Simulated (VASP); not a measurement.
# Si in VASP: a series of runs, part 2 of 2

VASP 6.6.1. The steps go on from the part before.

## Step 3: Single point, PBE+D3(BJ)

Contents of INCAR:

```
SYSTEM = Si
PREC = Accurate
ENCUT = 520
EDIFF = 1E-6
ISMEAR = 0
SIGMA = 0.1
LREAL = .False.
LASPH = .True.
NELM = 80
ALGO = Normal
ISIF = 2
LWAVE = .False.
LCHARG = .False.
LDIPOL = .True.
IDIPOL = 3
DIPOL = 0.5 0.5 0.364
GGA = PE
IVDW = 12
NBANDS = 16
```

Contents of KPOINTS:

```
Automatic mesh
0
Gamma
  9 9 1
  0 0 0
```

Contents of POSCAR:

```
Si
1.0
    3.8472023583      0.0000000000      0.0000000000
   -1.9236011791      3.3317749758      0.0000000000
    0.0000000000      0.0000000000     18.4446971457
Si
4
Direct
    0.3333333333      0.6666666667      0.2695814701
    0.6666666667      0.3333333333      0.2439725610
    0.3333333333      0.6666666667      0.4849468156
    0.6666666667      0.3333333333      0.4593379065
```

Potentials or basis: VASP PAW PBE potentials, release 64 (Si).

Started as:

```sh
$ cat potpaw_PBE.64/Si/POTCAR > POTCAR
$ mpirun -np 1 vasp_std > vasp.out
```

OUTCAR:

```text
SYSTEM = Si
   PREC = Accurate
   ENCUT = 520
   EDIFF = 1E-6
   ISMEAR = 0
   LREAL = .False.
   LASPH = .True.
   NELM = 80
   ISIF = 2
   GGA = PE
   IVDW = 12
 IVDW          = 12

 ion  position               nearest neighbor table
   1  0.333  0.667  0.270-   2 2.27   2 2.27   2 2.27
   2  0.667  0.333  0.244-   1 2.27   1 2.27   1 2.27
   3  0.333  0.667  0.485-   4 2.27   4 2.27   4 2.27
   4  0.667  0.333  0.459-   3 2.27   3 2.27   3 2.27

  LATTYP: Found a hexagonal cell.
 ALAT       =     3.8472023583
 C/A-ratio  =     4.7943142647

  Lattice vectors:

 A1 = (   3.8472023583,   0.0000000000,   0.0000000000)
 A2 = (  -1.9236011791,   3.3317749758,   0.0000000000)
 A3 = (   0.0000000000,   0.0000000000,  18.4446971457)

Analysis of symmetry for initial positions (statically):
=====================================================================
 Subroutine PRICEL returns:
 Original cell was already a primitive cell.

 Routine SETGRP: Setting up the symmetry group for a
 hexagonal supercell.

 Subroutine GETGRP returns: Found 12 space group operations
 (whereof  6 operations were pure point group operations)
 out of a pool of 24 trial point group operations.

The static configuration has the point symmetry C_3v.
 The point group associated with its full space group is D_3d.

Analysis of symmetry for dynamics (positions and initial velocities):
=====================================================================
 Subroutine PRICEL returns:
 Original cell was already a primitive cell.

 Routine SETGRP: Setting up the symmetry group for a
 hexagonal supercell.

 Subroutine GETGRP returns: Found 12 space group operations
 (whereof  6 operations were pure point group operations)
 out of a pool of 24 trial point group operations.

The dynamic configuration has the point symmetry C_3v.
 The point group associated with its full space group is D_3d.

 Subroutine INISYM returns: Found 12 space group operations
 (whereof  6 operations are pure point group operations),
 and found     1 'primitive' translations

----------------------------------------------------------------------------------------

                                     Primitive cell

  volume of cell :     236.4244

  direct lattice vectors                    reciprocal lattice vectors
     3.847202358  0.000000000  0.000000000     0.259929140  0.150070159  0.000000000
    -1.923601179  3.331774976  0.000000000     0.000000000  0.300140318  0.000000000
     0.000000000  0.000000000 18.444697146     0.000000000  0.000000000  0.054216125

  length of vectors
     3.847202358  3.847202358 18.444697146     0.300140318  0.300140318  0.054216125

  position of ions in fractional coordinates (direct lattice)
     0.333333333  0.666666667  0.269581470
     0.666666667  0.333333333  0.243972561
     0.333333333  0.666666667  0.484946816
     0.666666667  0.333333333  0.459337906

  ion indices of the primitive-cell ions
   primitive index   ion index
                 1           1
                 2           2
                 3           3
[... 36 lines left out ...]
  0.222222  0.111111  0.000000     12.000000
  0.333333  0.111111  0.000000     12.000000
  0.444444  0.111111  0.000000      6.000000
  0.222222  0.222222  0.000000      6.000000
  0.333333  0.222222  0.000000     12.000000
  0.333333  0.333333  0.000000      2.000000
   k-points           NKPTS =     12   k-points in BZ     NKDIM =     12   number of bands    NBANDS=     16
   number of dos      NEDOS =    301   number of ions     NIONS =      4
   total plane-waves  NPLWV = 126000
   dimension x,y,z NGX =    30 NGY =   30 NGZ =  140
   dimension x,y,z NGXF=    60 NGYF=   60 NGZF=  280
   ions per type =               4
   NGX,Y,Z   is equivalent  to a cutoff of  12.96, 12.96, 12.62 a.u.
   NGXF,Y,Z  is equivalent  to a cutoff of  25.93, 25.93, 25.24 a.u.
 SYSTEM =  Si
   PREC   = accura    normal or accurate (medium, high low for compatibility)
   ISTART =      0    job   : 0-new  1-cont  2-samecut
   ICHARG =      2    charge: 1-file 2-atom 10-const
   ISPIN  =      1    spin polarized calculation?
   LNONCOLLINEAR =      F non collinear calculations
   LSORBIT =      F    spin-orbit coupling
   LASPH  =      T    aspherical Exc in radial PAW
   ENCUT  =  520.0 eV  38.22 Ry    6.18 a.u.   7.15  7.15 34.29*2*pi/ulx,y,z
   NELM   =     80;   NELMIN=  2; NELMDL= -5     # of ELM steps
   EDIFF  = 0.1E-05   stopping-criterion for ELM
   LREAL  =      F    real-space projection
   EDIFFG = 0.1E-04   stopping-criterion for IOM
   NSW    =      0    number of steps for IOM
   IBRION =     -1    ionic relax: 0-MD 1-quasi-New 2-CG
   NFREE  =      0    steps in history (QN), initial steepest desc. (CG)
   ISIF   =      2    stress and relaxation
   ISYM   =      2    0-nonsym 1-usesym 2-fastsym
   POTIM  = 0.5000    time-step for ionic-motion
   TEBEG  =    0.0;   TEEND  =   0.0 temperature during run
   PSTRESS=    0.0 pullay stress
   NELECT =      16.0000    total number of electrons
   NUPDOWN=      -1.0000    fix difference up-down
   EMIN   =  10.00;   EMAX   =-10.00  energy-range for DOS
   EFERMI =   0.00;   METHOD = LEGACY
   ISMEAR =     0;   SIGMA  =   0.10  broadening in eV -4-tet -1-fermi 0-gaus
   EFERMI_NEDOS =   21; number of points for ismear=-14 and -15
   IALGO  =     38    algorithm
   IMIX   =      4    mixing-type and parameters
     AMIX     =   0.40;   BMIX     =  1.00
     AMIX_MAG =   1.60;   BMIX_MAG =  1.00
  volume/ion in A,a.u.               =      59.11       398.87
  Fermi-wavevector in a.u.,A,eV,Ry     =   0.667141  1.260713  6.055636  0.445077
  Thomas-Fermi vector in A             =   1.741657
   LORBIT       =      0    0 simple, 1 ext, 2 COOP (PROOUT), +10 PAW based schemes
   GGA     = PE    functional components
   LHFCALC =     F    Hartree Fock is set to
   AEXX    =    0.0000 exact exchange contribution
   IVDW    =    12    specifies the selected vdW correction
   LEPSILON=     F    determine dielectric tensor
   LRPA    =     F    only Hartree local field effects (RPA)
 non-spin polarized calculation
 Gauss-broadening in eV      SIGMA  =   0.10
  energy-cutoff  :      520.00
  volume of cell :      236.42
 maximum number of plane-waves:      6399
 NGX is ok and might be reduce to    30
   NGX = 15   NGY = 15   NGZ = 69

 dipolmoment           0.000000      0.000000      0.000047 electrons x Angstroem

 number of electron      16.0000002 magnetization

 dipolmoment           0.000000      0.000000     -0.000009 electrons x Angstroem

 Free energy of the ion-electron system (eV)
  ---------------------------------------------------
  ext. energy  EPLUGINS =         0.00000000
  ---------------------------------------------------
  free energy    TOTEN  =       -19.07777277 eV

  energy without entropy =      -19.06699701  energy(sigma->0) =      -19.07238489

 E-fermi :  -1.1000     XC(G=0):  -4.1538

 val. band max:       -1.1619809243   @ k =   0.3333   0.2222   0.0000
 cond. band min:      -1.0692772650   @ k =   0.4444   0.1111   0.0000
 fundamental gap:      0.0927036593
 Fermi energy:        -1.1000205055

 k-point     1 :       0.0000    0.0000    0.0000
  band No.  band energies     occupation
      1     -12.2919      2.00000
      2     -12.0558      2.00000
      3      -4.9551      2.00000
      4      -3.5412      2.00000
      5      -2.3091      2.00000
      6      -2.3091      2.00000
[... 205 lines left out ...]
      3      -8.7690      2.00000
      4      -8.7690      2.00000
      5      -5.6345      2.00000
      6      -5.4271      2.00000
[... 8 lines left out ...]
     15       4.9341      0.00000
     16       4.9568      0.00000

------------------------ aborting loop because EDIFF is reached ----------------------------------------

 vacuum level on the upper side and lower side of the slab       (xc-potential included)        -0.165        -0.147

 Edisp (eV)   -1.04481

 E8    (eV) :    -0.4467

  FORCE on cell =-STRESS in cart. coord.  units (eV):
  Direction    XX          YY          ZZ          XY          YZ          ZX
  --------------------------------------------------------------------------------------
  -------------------------------------------------------------------------------------
  Total      -0.28383    -0.28383     0.02173    -0.00000     0.00000     0.00000
  in kB      -1.92342    -1.92342     0.14726    -0.00000     0.00000     0.00000
  external pressure =       -1.23 kB  Pullay stress =        0.00 kB

 VOLUME and BASIS-vectors are now :
 -----------------------------------------------------------------------------
  energy-cutoff  :      520.00
  volume of cell :      236.42
      direct lattice vectors                 reciprocal lattice vectors
     3.847202358  0.000000000  0.000000000     0.259929140  0.150070159  0.000000000
    -1.923601179  3.331774976  0.000000000     0.000000000  0.300140318  0.000000000
     0.000000000  0.000000000 18.444697146     0.000000000  0.000000000  0.054216125

 POSITION                                       TOTAL-FORCE (eV/Angst)
 -----------------------------------------------------------------------------------
     -0.00000      2.22118      4.97235        -0.000000      0.000000      0.078727
      1.92360      1.11059      4.50000         0.000000     -0.000000     -0.071909
     -0.00000      2.22118      8.94470        -0.000000     -0.000000      0.071909
      1.92360      1.11059      8.47235         0.000000      0.000000     -0.078727
 -----------------------------------------------------------------------------------
    total drift:                                0.000000     -0.000000     -0.000109

  FREE ENERGIE OF THE ION-ELECTRON SYSTEM (eV)
  ---------------------------------------------------
  free  energy   TOTEN  =       -20.1225832852 eV

  energy  without entropy=      -20.1118075239  energy(sigma->0) =      -20.11719540

 vacuum level on the upper side and lower side of the slab         3.504         3.493
```

stdout:

```text
POSCAR found type information on POSCAR Si
 POSCAR found :  1 types and       4 ions
 scaLAPACK will be used
 LDA part: xc-table for (Slater+PW92), standard interpolation
 POSCAR, INCAR and KPOINTS ok, starting setup
 FFT: planning ... GRIDC
 FFT: planning ... GRID_SOFT
 FFT: planning ... GRID
 WAVECAR not read
 entering main loop
```

It took 89 s on 1 thread of Intel Xeon 6975P-C (Granite Rapids), shared host; peak memory 0.34 GiB.

What came out:

```yaml
Free_energy: -20.1226 eV
Largest_force: 0.079 eV/Å
Band_gap_on_the_k_mesh: 0.09 eV, indirect (least direct gap 0.20 eV)
Dispersion_energy_per_atom: -0.261 eV
```

Forces in eV/Å, atoms in the order of the input:
```
Si   0.000  0.000  0.079
Si   0.000  0.000 -0.072
Si   0.000  0.000  0.072
Si   0.000  0.000 -0.079
```

## Step 4: Single point, PBE+D3(BJ)

Edit INCAR of step 3 so:

```diff
@@ -8,3 +8,3 @@
 LASPH = .True.
-NELM = 80
+NELM = 60
 ALGO = Normal
@@ -15,3 +15,3 @@
 IDIPOL = 3
-DIPOL = 0.5 0.5 0.364
+DIPOL = 0.5 0.5 0.379
 GGA = PE
```

KPOINTS is that of step 3.

Edit POSCAR of step 3 so:

```diff
@@ -10,3 +10,3 @@
     0.6666666667      0.3333333333      0.2439725610
-    0.3333333333      0.6666666667      0.4849468156
-    0.6666666667      0.3333333333      0.4593379065
+    0.3333333333      0.6666666667      0.5131392004
+    0.6666666667      0.3333333333      0.4875302913
```

Started as:

```sh
$ cat potpaw_PBE.64/Si/POTCAR > POTCAR
$ mpirun -np 1 vasp_std > vasp.out
```

Wall time 86 s (1 thread of Intel Xeon 6975P-C (Granite Rapids), shared host); peak memory 0.35 GiB.

The run converged. Its results:

```yaml
Free_energy: -20.0977 eV
Largest_force: 0.085 eV/Å
Band_gap_on_the_k_mesh: 0.60 eV, indirect (least direct gap 0.66 eV)
Dispersion_energy_per_atom: -0.240 eV
```

Forces in eV/Å, atoms in the order of the input:
```
Si   0.000  0.000  0.085
Si   0.000  0.000  0.022
Si   0.000  0.000 -0.022
Si   0.000  0.000 -0.085
```

Levels at points of the mesh, in eV from the valence-band top:
| k point | band 4 | band 5 | band 6 | band 7 | band 8 | band 9 | band 10 | band 11 | band 12 | band 13 |
| --- | --- | --- | --- | --- | --- | --- | --- | --- | --- | --- |
| (0.00, 0.00, 0.00) | -2.47 | -0.87 | -0.87 | -0.83 | -0.83 | 2.32 | 2.43 | 2.59 | 3.35 | 3.35 |

## Step 5: Single point, PBE+D3(BJ)

Contents of INCAR:

```
PREC = Accurate
ENCUT = 520
EDIFF = 1E-6
ISMEAR = 0
SIGMA = 0.1
LREAL = False
LASPH = True
NELM = 100
ALGO = Normal
ISIF = 2
LWAVE = False
LCHARG = True
LDIPOL = True
IDIPOL = 3
DIPOL = 0.5 0.5 0.397
GGA = PE
IVDW = 12
LELF = True
LVHAR = True
LVACPOTAV = True
NBANDS = 16
```

Contents of KPOINTS:

```
regular mesh
0
Gamma
  9 9 1
```

Edit POSCAR of step 4 so:

```diff
@@ -10,3 +10,3 @@
     0.6666666667      0.3333333333      0.2439725610
-    0.3333333333      0.6666666667      0.5131392004
-    0.6666666667      0.3333333333      0.4875302913
+    0.3333333333      0.6666666667      0.5500061652
+    0.6666666667      0.3333333333      0.5243972561
```

Started as:

```sh
$ cat potpaw_PBE.64/Si/POTCAR > POTCAR
$ mpirun -np 1 vasp_std > vasp.out
```

Run time: 99 s. Hardware: 1 thread of Intel Xeon 6975P-C (Granite Rapids), shared host; peak memory 0.34 GiB.

Results (log left out):

| Property | Result |
| --- | --- |
| Free energy | -20.0205 eV |
| Largest force | 0.063 eV/Å |
| Band gap on the k mesh | 0.27 eV, direct |
| Dispersion energy per atom | -0.220 eV |

Forces in eV/Å, atoms in the order of the input:
```
Si   0.000  0.000  0.063
Si   0.000  0.000  0.037
Si   0.000  0.000 -0.037
Si   0.000  0.000 -0.063
```

Levels at points of the mesh, in eV from the valence-band top:
```tsv
k point	band 4	band 5	band 6	band 7	band 8	band 9	band 10	band 11	band 12	band 13
(0.00, 0.00, 0.00)	-2.89	-1.06	-1.06	-1.05	-1.05	2.17	2.21	2.34	3.17	3.17
```
